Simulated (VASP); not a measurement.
## H3C4S4N: single point with PBE+D3(BJ)

H3C4S4N:

```
C N H S
1.0
     9.51337    0.00000    0.00000
     0.00000    9.51337    0.00000
     0.00000    0.00000    9.51337
C N H S
12 3 9 12
Direct
  0.25295 0.79265 0.98611
  0.17574 0.68162 0.92139
  0.28948 0.26795 0.89233
  0.29378 0.16951 0.01480
  0.45401 0.92269 0.35593
  0.46279 0.77098 0.33004
  0.01695 0.97632 0.78669
  0.02754 0.31187 0.31459
  0.69516 0.45866 0.79398
  0.86892 0.70744 0.20393
  0.54913 0.28196 0.32370
  0.62724 0.99847 0.67345
  0.12993 0.57833 0.87144
  0.31227 0.07218 0.08977
  0.50505 0.66058 0.29025
  0.35840 0.76103 0.01775
  0.26887 0.87643 0.90712
  0.21974 0.84120 0.09233
  0.38680 0.31403 0.89315
  0.28312 0.19845 0.80746
  0.20629 0.35710 0.87092
  0.42626 0.96884 0.26113
  0.41146 0.93562 0.45999
  0.56633 0.93259 0.37245
  0.89105 0.98210 0.89991
  0.12557 0.98606 0.66367
  0.00176 0.28618 0.47367
  0.04094 0.35393 0.15737
  0.68881 0.58873 0.69566
  0.65372 0.31587 0.87759
  0.75554 0.68698 0.08238
  0.93414 0.67045 0.34540
  0.41018 0.26557 0.41618
  0.68468 0.30288 0.24569
  0.49022 0.98266 0.77896
  0.75618 0.98662 0.57579
```

* Program: VASP 6.6.1
* Task: single point
* Functional: PBE
* Dispersion: D3(BJ)
* Potentials or basis: VASP PAW PBE potentials, release 64 (C, N, H, S)
* Cutoff: 520 eV
* k mesh: 1 × 1 × 1
* Occupations: fermi-dirac, width 0.02 eV
* Spin: no spin polarisation
* Dipole correction: no
* Further INCAR settings: LREAL = Auto; ALGO = Normal; EDIFF = 1e-06; NBANDS = 96

The pressure is -0.6 GPa. The largest force is 4.314 eV/Å. The band gap on the k mesh is 2.75 eV. The dispersion energy per atom is -0.084 eV.

Forces on the atoms (eV/Å):
```
C    0.372  1.577  1.204
C   -0.242 -1.749  0.114
C   -2.991  0.283  1.636
C   -0.321 -0.480 -0.049
C    1.588 -3.161  1.631
C    0.969 -1.953 -1.263
C   -2.035  0.537  1.311
C   -0.153  0.397 -0.237
C   -1.685 -2.088  0.685
C   -2.857 -1.190 -2.069
C   -3.494 -0.357  2.505
C   -2.587 -0.897  1.945
N    0.047  1.010  0.258
N   -0.264  1.775 -0.811
N   -1.187  1.409  0.850
H    0.410 -0.628 -0.293
H   -0.262 -0.019  0.450
H   -0.499 -0.676 -1.682
H    2.545  1.430 -0.236
H   -0.025 -1.050 -1.736
H    0.993 -1.549  1.178
H   -1.252  1.613 -1.265
H   -0.970  0.896  0.080
H    0.665  0.975  0.011
S    2.231 -0.234 -1.235
S   -0.013 -0.249  0.194
S    0.110 -0.207  0.271
S    0.101 -0.174 -0.036
S    0.586  0.178  0.062
S    1.291  1.975 -0.904
S    1.277  0.873  0.324
S    1.596  0.360  1.809
S    1.125  0.214 -0.804
S    2.229  0.329 -1.533
S    2.721  0.476 -1.932
S   -0.020  0.351 -0.433
```

Stress tensor (GPa, compression positive):
```
-0.39  0.34  0.90
 0.34 -0.89  0.50
 0.90  0.50 -0.48
```

Levels at points of the mesh, in eV from the valence-band top:
```
           k point  band 69  band 70  band 71  band 72  band 73  band 74  band 75  band 76
(0.00, 0.00, 0.00)    -0.28    -0.20    -0.16     0.00     2.75     2.80     2.88     2.93
```

Wall time 2.6 min on 1 thread of Intel(R) Xeon(R) Processor (Emerald Rapids), on a shared host, peak memory 0.73 GiB.

Caveat: the k points lie up to 0.66 Å⁻¹ apart; the atoms stand as in a frame of molecular dynamics.
